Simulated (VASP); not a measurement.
# ZrC3 (P6_3/mmc) in VASP: further runs

The runs below take ZrC3 through single point, with PBE.

Everything below comes from runs of VASP 6.6.1. Logs are shortened: lines on timing, memory, paths and dates and some standing lists are left out, and cuts for length are marked.

**1. The cell of the first run**

Symmetry: P6_3/mmc, No. 194, hexagonal system. Conventional cell: a = 3.906 Å, b = 3.906 Å, c = 6.824 Å, α = 90.00°, β = 90.00°, γ = 120.00°. Zr (site symmetry -6m2) has 11 C at 2.26 to 2.53 Å within 3.0 Å. Within 3.0 Å of C (site symmetry -6m2) lie 3 Zr at 2.26 Å and 6 C at 2.53 Å. C (site symmetry 3m) has 4 Zr at 2.27 to 2.53 Å and 7 C at 2.27 to 2.53 Å within 3.0 Å.

**2. Single point, PBE**

Input file INCAR:

```
SYSTEM = ZrC3
ALGO = Normal
EDIFF = 1E-6
ENCUT = 600
GGA = PE
GGA_COMPAT = .FALSE.
ISIF = 2
ISMEAR = 0
LASPH = .TRUE.
LCHARG = .TRUE.
LELF = .TRUE.
LREAL = .FALSE.
LVHAR = .TRUE.
LWAVE = .FALSE.
NBANDS = 34
NELM = 120
PREC = Accurate
SIGMA = 0.1
```

Input file KPOINTS:

```
k-points
0
G
  6 6 4
  0 0 0
```

Input file POSCAR:

```
ZrC3
1.0
    3.9058448733      0.0000000000      0.0000000000
   -1.9529224367      3.3825608836      0.0000000000
    0.0000000000      0.0000000000      6.8236074373
Zr C
2 6
Direct
    0.3333333333      0.6666666667      0.2500000000
    0.6666666667      0.3333333333      0.7500000000
    0.0000000000      0.0000000000      0.2500000000
    0.0000000000      0.0000000000      0.7500000000
    0.3333333333      0.6666666667      0.5833000000
    0.6666666667      0.3333333333      0.0833000000
    0.3333333333      0.6666666667      0.9167000000
    0.6666666667      0.3333333333      0.4167000000
```

Potentials or basis: VASP PAW PBE potentials, release 64 (Zr_sv, C).

The run is started by

```console
> cat potpaw_PBE.64/Zr_sv/POTCAR potpaw_PBE.64/C/POTCAR > POTCAR
> mpirun -np 1 vasp_std > vasp.out
```

OUTCAR:

```text
SYSTEM = ZrC3
   EDIFF = 1E-6
   ENCUT = 600
   GGA = PE
   ISIF = 2
   ISMEAR = 0
   LASPH = .TRUE.
   LREAL = .FALSE.
   NELM = 120
   PREC = Accurate

 ion  position               nearest neighbor table
   1  0.333  0.667  0.250-   3 2.26   3 2.26   3 2.26   7 2.27   5 2.27   6 2.53   8 2.53   6 2.53
                             8 2.53   8 2.53   6 2.53
   2  0.667  0.333  0.750-   4 2.26   4 2.26   4 2.26   8 2.27   6 2.27   7 2.53   5 2.53   7 2.53
                             5 2.53   5 2.53   7 2.53
   3  0.000  0.000  0.250-   1 2.26   1 2.26   1 2.26
   4  0.000  0.000  0.750-   2 2.26   2 2.26   2 2.26
   5  0.333  0.667  0.583-   1 2.27   2 2.53   2 2.53   2 2.53
   6  0.667  0.333  0.083-   2 2.27   1 2.53   1 2.53   1 2.53
   7  0.333  0.667  0.917-   1 2.27   2 2.53   2 2.53   2 2.53
   8  0.667  0.333  0.417-   2 2.27   1 2.53   1 2.53   1 2.53

  LATTYP: Found a hexagonal cell.
 ALAT       =     3.9058448733
 C/A-ratio  =     1.7470246921

  Lattice vectors:

 A1 = (   3.9058448733,   0.0000000000,   0.0000000000)
 A2 = (  -1.9529224367,   3.3825608836,   0.0000000000)
 A3 = (   0.0000000000,   0.0000000000,   6.8236074373)

Analysis of symmetry for initial positions (statically):
=====================================================================
 Subroutine PRICEL returns:
 Original cell was already a primitive cell.

 Routine SETGRP: Setting up the symmetry group for a
 hexagonal supercell.

 Subroutine GETGRP returns: Found 24 space group operations
 (whereof 12 operations were pure point group operations)
 out of a pool of 24 trial point group operations.

The static configuration has the point symmetry D_3d.
 The point group associated with its full space group is D_6h.

Analysis of symmetry for dynamics (positions and initial velocities):
=====================================================================
 Subroutine PRICEL returns:
 Original cell was already a primitive cell.

 Routine SETGRP: Setting up the symmetry group for a
 hexagonal supercell.

 Subroutine GETGRP returns: Found 24 space group operations
 (whereof 12 operations were pure point group operations)
 out of a pool of 24 trial point group operations.

The dynamic configuration has the point symmetry D_3d.
 The point group associated with its full space group is D_6h.

 Subroutine INISYM returns: Found 24 space group operations
 (whereof 12 operations are pure point group operations),
 and found     1 'primitive' translations

----------------------------------------------------------------------------------------

                                     Primitive cell

  volume of cell :      90.1519

  direct lattice vectors                    reciprocal lattice vectors
     3.905844873  0.000000000  0.000000000     0.256026553  0.147816999  0.000000000
    -1.952922437  3.382560884  0.000000000     0.000000000  0.295633999  0.000000000
     0.000000000  0.000000000  6.823607437     0.000000000  0.000000000  0.146550048

  length of vectors
     3.905844873  3.905844873  6.823607437     0.295633999  0.295633999  0.146550048

  position of ions in fractional coordinates (direct lattice)
     0.333333333  0.666666667  0.250000000
     0.666666667  0.333333333  0.750000000
     0.000000000  0.000000000  0.250000000
     0.000000000  0.000000000  0.750000000
     0.333333333  0.666666667  0.583300000
     0.666666667  0.333333333  0.083300000
     0.333333333  0.666666667  0.916700000
     0.666666667  0.333333333  0.416700000

  ion indices of the primitive-cell ions
   primitive index   ion index
                 1           1
                 2           2
                 3           3
                 4           4
                 5           5
                 6           6
                 7           7
                 8           8

----------------------------------------------------------------------------------------

 KPOINTS: k-points

Automatic generation of k-mesh.
 Grid dimensions read from file:
 generate k-points for:    6    6    4

 Generating k-lattice:

  Cartesian coordinates                     Fractional coordinates (reciprocal lattice)
     0.042671092  0.024636167  0.000000000     0.166666667  0.000000000  0.000000000
     0.000000000  0.049272333  0.000000000     0.000000000  0.166666667  0.000000000
     0.000000000  0.000000000  0.036637512     0.000000000  0.000000000  0.250000000

  Length of vectors
     0.049272333  0.049272333  0.036637512

  Shift w.r.t. Gamma in fractional coordinates (k-lattice)
     0.000000000  0.000000000  0.000000000

 Subroutine IBZKPT returns following result:
 ===========================================

 Found     21 irreducible k-points:

 Following reciprocal coordinates:
            Coordinates               Weight
  0.000000  0.000000  0.000000      1.000000
  0.166667  0.000000  0.000000      6.000000
  0.333333 -0.000000  0.000000      6.000000
  0.500000  0.000000  0.000000      3.000000
  0.166667  0.166667  0.000000      6.000000
  0.333333  0.166667  0.000000     12.000000
[... 13 lines left out ...]
  0.333333  0.166667  0.500000     12.000000
  0.333333  0.333333  0.500000      2.000000
   k-points           NKPTS =     21   k-points in BZ     NKDIM =     21   number of bands    NBANDS=     34
   number of dos      NEDOS =    301   number of ions     NIONS =      8
   total plane-waves  NPLWV =  57344
   dimension x,y,z NGX =    32 NGY =   32 NGZ =   56
   dimension x,y,z NGXF=    64 NGYF=   64 NGZF=  112
   ions per type =               2   6
   NGX,Y,Z   is equivalent  to a cutoff of  13.62, 13.62, 13.64 a.u.
   NGXF,Y,Z  is equivalent  to a cutoff of  27.24, 27.24, 27.29 a.u.
 SYSTEM =  ZrC3
   PREC   = accura    normal or accurate (medium, high low for compatibility)
   ISTART =      0    job   : 0-new  1-cont  2-samecut
   ICHARG =      2    charge: 1-file 2-atom 10-const
   ISPIN  =      1    spin polarized calculation?
   LNONCOLLINEAR =      F non collinear calculations
   LSORBIT =      F    spin-orbit coupling
   LASPH  =      T    aspherical Exc in radial PAW
   ENCUT  =  600.0 eV  44.10 Ry    6.64 a.u.   7.80  7.80 13.63*2*pi/ulx,y,z
   NELM   =    120;   NELMIN=  2; NELMDL= -5     # of ELM steps
   EDIFF  = 0.1E-05   stopping-criterion for ELM
   LREAL  =      F    real-space projection
   EDIFFG = 0.1E-04   stopping-criterion for IOM
   NSW    =      0    number of steps for IOM
   IBRION =     -1    ionic relax: 0-MD 1-quasi-New 2-CG
   NFREE  =      0    steps in history (QN), initial steepest desc. (CG)
   ISIF   =      2    stress and relaxation
   ISYM   =      2    0-nonsym 1-usesym 2-fastsym
   POTIM  = 0.5000    time-step for ionic-motion
   TEBEG  =    0.0;   TEEND  =   0.0 temperature during run
   PSTRESS=    0.0 pullay stress
   NELECT =      48.0000    total number of electrons
   NUPDOWN=      -1.0000    fix difference up-down
   EMIN   =  10.00;   EMAX   =-10.00  energy-range for DOS
   EFERMI =   0.00;   METHOD = LEGACY
   ISMEAR =     0;   SIGMA  =   0.10  broadening in eV -4-tet -1-fermi 0-gaus
   EFERMI_NEDOS =   21; number of points for ismear=-14 and -15
   IALGO  =     38    algorithm
   IMIX   =      4    mixing-type and parameters
     AMIX     =   0.40;   BMIX     =  1.00
     AMIX_MAG =   1.60;   BMIX_MAG =  1.00
  volume/ion in A,a.u.               =      11.27        76.05
  Fermi-wavevector in a.u.,A,eV,Ry     =   1.326876  2.507432 23.954419  1.760600
  Thomas-Fermi vector in A             =   2.456230
   LORBIT       =      0    0 simple, 1 ext, 2 COOP (PROOUT), +10 PAW based schemes
   GGA     = PE    functional components
   LHFCALC =     F    Hartree Fock is set to
   AEXX    =    0.0000 exact exchange contribution
   IVDW    =     0    specifies the selected vdW correction
   LEPSILON=     F    determine dielectric tensor
   LRPA    =     F    only Hartree local field effects (RPA)
 non-spin polarized calculation
 Gauss-broadening in eV      SIGMA  =   0.10
  energy-cutoff  :      600.00
  volume of cell :       90.15
 maximum number of plane-waves:      3033
 NGX is ok and might be reduce to    32
   NGX = 15   NGY = 15   NGZ = 27

 number of electron      48.0000000 magnetization

 Free energy of the ion-electron system (eV)
  ---------------------------------------------------
  ext. energy  EPLUGINS =         0.00000000
  ---------------------------------------------------
  free energy    TOTEN  =       -54.24427078 eV

  energy without entropy =      -54.20986788  energy(sigma->0) =      -54.22706933

 E-fermi :   7.0937     XC(G=0): -11.7030

 val. band max:        7.0916174074   @ k =   0.3333   0.3333   0.2500
 cond. band min:       7.1097030949   @ k =   0.3333  -0.0000   0.5000
 fundamental gap:      0.0180856875
 Fermi energy:         7.0937153905

 k-point     1 :       0.0000    0.0000    0.0000
  band No.  band energies     occupation
      1     -40.8856      2.00000
      2     -40.8771      2.00000
      3     -19.2039      2.00000
      4     -19.0109      2.00000
      5     -18.9874      2.00000
      6     -18.9874      2.00000
[... 26 lines left out ...]
     33      10.1293      0.00000
     34      10.7545      0.00000

 k-point     2 :       0.1667    0.0000    0.0000
  band No.  band energies     occupation
      1     -40.8823      2.00000
      2     -40.8749      2.00000
      3     -19.1851      2.00000
      4     -19.0449      2.00000
      5     -19.0256      2.00000
      6     -19.0151      2.00000
[... 26 lines left out ...]
     33      10.4374      0.00000
     34      10.9310      0.00000
[... 664 lines left out ...]
     33      12.2179      0.00000
     34      12.2179      0.00000

 k-point    21 :       0.3333    0.3333    0.5000
  band No.  band energies     occupation
      1     -40.8690      2.00000
      2     -40.8690      2.00000
      3     -19.1623      2.00000
      4     -19.1623      2.00000
      5     -19.1369      2.00000
      6     -19.1369      2.00000
[... 26 lines left out ...]
     33      12.5537      0.00000
     34      12.5537      0.00000

------------------------ aborting loop because EDIFF is reached ----------------------------------------

  FORCE on cell =-STRESS in cart. coord.  units (eV):
  Direction    XX          YY          ZZ          XY          YZ          ZX
  --------------------------------------------------------------------------------------
  -------------------------------------------------------------------------------------
  Total       -1.2170684     -1.2170684     -0.5671337      0.0000000      0.0000000      0.0000000
  in kB      -21.6297209    -21.6297209    -10.0790922      0.0000000      0.0000000      0.0000000
  external PRESSURE =     -17.7795113 kB  Pullay stress =       0.0000000 kB

 VOLUME and BASIS-vectors are now :
 -----------------------------------------------------------------------------
  energy-cutoff  :      600.00
  volume of cell :       90.15
      direct lattice vectors                 reciprocal lattice vectors
     3.905844873  0.000000000  0.000000000     0.256026553  0.147816999  0.000000000
    -1.952922437  3.382560884  0.000000000     0.000000000  0.295633999  0.000000000
     0.000000000  0.000000000  6.823607437     0.000000000  0.000000000  0.146550048

 POSITION                                       TOTAL-FORCE (eV/Angst)
 -----------------------------------------------------------------------------------
     -0.00000      2.25504      1.70590        -0.000000     -0.000000      0.000000
      1.95292      1.12752      5.11771         0.000000      0.000000      0.000000
      0.00000      0.00000      1.70590         0.000000     -0.000000      0.000000
      0.00000      0.00000      5.11771         0.000000     -0.000000      0.000000
     -0.00000      2.25504      3.98021        -0.000000      0.000000      0.811650
      1.95292      1.12752      0.56841         0.000000     -0.000000      0.811650
     -0.00000      2.25504      6.25520        -0.000000      0.000000     -0.811650
      1.95292      1.12752      2.84340         0.000000     -0.000000     -0.811650
 -----------------------------------------------------------------------------------
    total drift:                                0.000000     -0.000000      0.000000

  FREE ENERGIE OF THE ION-ELECTRON SYSTEM (eV)
  ---------------------------------------------------
  free  energy   TOTEN  =       -54.2442707799 eV

  energy  without entropy=      -54.2098678782  energy(sigma->0) =      -54.22706933
```

Run time: 2.6 min. Hardware: 1 thread of Intel Xeon 8259CL, shared host; peak memory 0.26 GiB.

What came out:

```
Free energy            : -54.2443 eV
Pressure               : -1.8 GPa
Largest force          : 0.812 eV/Å
Band gap on the k mesh : zero (bands 24 and 25 overlap by 0.86 eV)
```

Forces on the atoms (eV/Å):
```
Zr   0.000  0.000  0.000
Zr   0.000  0.000  0.000
C    0.000  0.000  0.000
C    0.000  0.000  0.000
C    0.000  0.000  0.812
C    0.000  0.000  0.812
C    0.000  0.000 -0.812
C    0.000  0.000 -0.812
```

**3. Single point, PBE**

This run uses another cell than the first one, of 11.65 Å³/atom.

Input file INCAR:

```
PREC = Accurate
ENCUT = 600
EDIFF = 1E-6
ISMEAR = 0
SIGMA = 0.1
LREAL = False
LASPH = True
NELM = 120
ALGO = Normal
ISIF = 2
LWAVE = False
LCHARG = True
GGA = PE
LELF = True
LVHAR = True
NBANDS = 34
GGA_COMPAT = False
```

Input file KPOINTS:

```
Automatic mesh
0
Gamma
  6 6 4
```

Input file POSCAR:

```
ZrC3
1.0
    4.2859112005      0.0000000000      0.0000000000
   -2.1429556003      3.7117079780      0.0000000000
    0.0000000000      0.0000000000      5.8571504871
Zr C
2 6
Direct
    0.3333333333      0.6666666667      0.2500000000
    0.6666666667      0.3333333333      0.7500000000
    0.0000000000      0.0000000000      0.2500000000
    0.0000000000      0.0000000000      0.7500000000
    0.3333333333      0.6666666667      0.6382177444
    0.6666666667      0.3333333333      0.1382177444
    0.3333333333      0.6666666667      0.8617822556
    0.6666666667      0.3333333333      0.3617822556
```

Potentials or basis: VASP PAW PBE potentials, release 64 (Zr_sv, C).

The run is started by

```console
> cat potpaw_PBE.64/Zr_sv/POTCAR potpaw_PBE.64/C/POTCAR > POTCAR
> mpirun -np 1 vasp_std > vasp.out
```

It took 2.8 min on 1 thread of Intel Xeon 8259CL, shared host; peak memory 0.26 GiB.

Results (log left out):

| Item | Value |
| --- | --- |
| Free energy | -61.3312 eV |
| Pressure | 0.2 GPa |
| Largest force | 0.087 eV/Å |
| Band gap on the k mesh | zero (bands 24 and 25 overlap by 1.50 eV) |

Forces on the atoms (eV/Å):
```
Zr   0.000  0.000  0.000
Zr   0.000  0.000  0.000
C    0.000  0.000  0.000
C    0.000  0.000  0.000
C    0.000  0.000 -0.087
C    0.000  0.000 -0.087
C    0.000  0.000  0.087
C    0.000  0.000  0.087
```

Stress tensor (GPa, compression positive):
```
0.19 0.00 0.00
0.00 0.19 0.00
0.00 0.00 0.33
```

Levels at points of the mesh, in eV from the Fermi level:
```tsv
k point	band 20	band 21	band 22	band 23	band 24	band 25	band 26	band 27	band 28	band 29
(0.00, 0.00, 0.00)	-2.84	-0.88	-0.88	-0.37	0.43	0.43	0.85	0.85	2.41	2.41
(0.50, 0.00, 0.00)	-3.13	-2.39	-1.71	-0.67	-0.19	0.48	0.80	1.63	2.66	3.32
(0.00, 0.00, 0.50)	-1.82	-0.07	-0.07	-0.07	-0.07	0.80	0.80	2.10	2.10	2.10
(0.50, 0.00, 0.50)	-2.74	-0.61	-0.61	-0.46	-0.46	0.73	0.73	0.86	0.86	3.87
```
